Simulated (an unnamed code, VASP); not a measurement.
# GaAs in VASP and in the unnamed code

```xyz
2
Lattice="0.0407 2.8314 2.8314 2.8314 0.0407 2.8314 2.8314 2.8314 0.0407" Properties=species:S:1:pos:R:3 pbc="T T T"
Ga    0.0055    0.0055    0.0055
As    1.4204    1.4204    1.4204
```

Alike in both runs: task single point; functional r2SCAN; k mesh 9 × 9 × 9; no spin polarisation.

|  | VASP | unnamed code |
| --- | --- | --- |
| version | VASP 6.6.1 | unnamed code |
| potentials or method | VASP PAW PBE potentials, release 64 (Ga_d, As), cutoff 550 eV | scalar-relativistic, plane waves, PAW |
| occupations | gaussian, width 0.01 eV | fixed |
| valence electrons in the cell | 18 | 28 |

VASP gave:

- gap on the k mesh at the Fermi level (eV): 1.05
- least direct gap on the mesh (eV): 1.05
- pressure (GPa): 1.9
- traceless stress, the component that is largest in VASP (GPa): -0.92

Q: Which values does the unnamed code return?

A: gap on the k mesh at the Fermi level (eV): 1.07; least direct gap on the mesh (eV): 1.07; pressure (GPa): 1.8; traceless stress, the component that is largest in VASP (GPa): -0.92.

VASP's potentials were made for PBE, not for r2SCAN. VASP's potentials hold 18 valence electrons a cell and the unnamed code's 28, so a difference there can come from the potentials and not from the codes.

How long it took:

|  | VASP | unnamed code |
| --- | --- | --- |
| wall time | not given | 7.8 s |
| run on | 1 core | 4 threads |
| processor | AMD EPYC 7R13 | Intel Xeon Platinum 8259CL (Skylake/Cascade Lake) |
| launch command | `mpirun -np 1 vasp_std > vasp.out` | `dft run input.yaml --threads 4 --pin off --max-ram 8192MiB --backend cpu --events-out ev --progress --plain --runs-dir out` |

Each run was timed once on a host shared with other jobs, which can slow it. A time includes anything else that the run computed. The unnamed code was a development build.
